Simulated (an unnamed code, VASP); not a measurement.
# C: VASP beside the unnamed code

```xyz
12
Lattice="2.5382 0.0596 -0.0527 -1.2175 2.0912 -0.0457 -0.2601 -0.4103 12.8133" Properties=species:S:1:pos:R:3 pbc="T T T"
C     0.0029    0.2412    2.2826
C    -0.0209    0.6498    8.6363
C    -0.0349   -0.6419    4.0520
C    -0.0917    0.2255   10.3562
C    -0.7048    1.0260    7.2031
C     1.8321    0.6556   -0.1271
C    -0.0648    1.2206   12.2990
C     1.2302    0.0743    5.7023
C    -0.0177    1.6743    8.6000
C     1.3249    0.0761    1.7379
C    -0.8099    0.4266   11.2149
C     1.0772    0.5136    4.5287
```

Change from the starting cell: all atoms moved at random, sigma 0.4 Å a component, cell strained at random, sigma 0.03.

Alike in both runs: task single point; functional r2SCAN; k mesh 12 × 12 × 2; occupations gaussian, width 0.05 eV; no spin polarisation.

```csv
,VASP,unnamed code
version,VASP 6.6.1,unnamed code
potentials or method,"VASP PAW PBE potentials, release 64 (C)","scalar-relativistic, plane waves, PAW"
plane-wave cutoff (eV),520,500
valence electrons in the cell,48,48
```

|  | VASP | unnamed code | unnamed code less VASP |
| --- | --- | --- | --- |
| gap on the k mesh at the Fermi level (eV) | none | none | - |
| pressure (GPa) | 130.8 | 128.9 | -1.87 |
| traceless stress, the component that is largest in VASP (GPa) | 87.00 | 85.35 | -1.647 |
| rms of the force components (eV/Å) | 12.900 | 12.623 | -0.2771 |

VASP's potentials were made for PBE, not for r2SCAN. Atom by atom the forces differ by 0.290 eV/Å (rms over components). A gap of «none» marks a metal or a gap that the smearing closes. Both programs put the cell under a high pressure, so it lies far from rest at this level.

Noted on VASP's run: the cell as given lies far from equilibrium.

How long it took:

- unnamed code: 36 s of wall time on 2 threads of an Arm Neoverse V2, started by `dft run input.yaml --threads 2 --pin off --max-ram 5120MiB --backend cpu --events-out ev --progress --plain --runs-dir out`.

Each time is that of a single run on a shared host, so it is rough. A run may also have computed things that aren't shown. The unnamed code was a development build.
